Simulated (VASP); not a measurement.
Set up this calculation in VASP 6.6.1, as the native input.

* Task: single point
* Functional: PBEsol
* Potentials or basis: VASP PAW PBE potentials, release 64 (Au)
* Cutoff: 520 eV
* k mesh: 20 × 20 × 20
* Occupations: gaussian, width 0.15 eV
* Spin: no spin polarisation
* Dipole correction: no
* Further INCAR settings: ALGO = Fast; EDIFF = 1e-06; NBANDS = 12

The structure of Au lies in POSCAR:

```
Au
1.0
   -1.6572690000      1.7069870700      1.6572690000
    1.6572690000     -1.7069870700      1.6572690000
    1.6572690000      1.7069870700     -1.6572690000
Au
1
Direct
    0.0000000000      0.0000000000      0.0000000000
```

This cell differs from its parent crystal: strain +0.0300 x Voigt [0, 1, 0, 0, 0, 0].

The input as run:

INCAR

```
PREC = Accurate
ENCUT = 520
EDIFF = 1E-6
ISMEAR = 0
SIGMA = 0.15
LREAL = F
LASPH = T
NELM = 80
ALGO = Fast
ISIF = 2
LWAVE = F
LCHARG = F
GGA = PS
NBANDS = 12
```

KPOINTS

```
Automatic mesh
0
Gamma
  20 20 20
```

Potentials or basis: VASP PAW PBE potentials, release 64 (Au).

The run is started by

```sh
$ cat potpaw_PBE.64/Au/POTCAR > POTCAR
$ mpirun -np 1 vasp_std > vasp.out
```

It gave:

| Quantity | Value |
| --- | --- |
| Pressure | -12.6 GPa |
| Band gap on the k mesh | zero (an odd number of electrons rules out a gap without spin polarisation) |

Caveat: the cell differs from its parent crystal (strain +0.0300 x Voigt [0, 1, 0, 0, 0, 0]); the cell stands under tension; the PAW data sets were made with another functional, which shifts forces and pressure a little; spin-orbit coupling is left out, which moves the levels of the heavy elements.

Run time: 37 s on 1 thread of Intel(R) Xeon(R) 6975P-C (Granite Rapids), with other jobs on the host, peak memory 0.26 GiB.
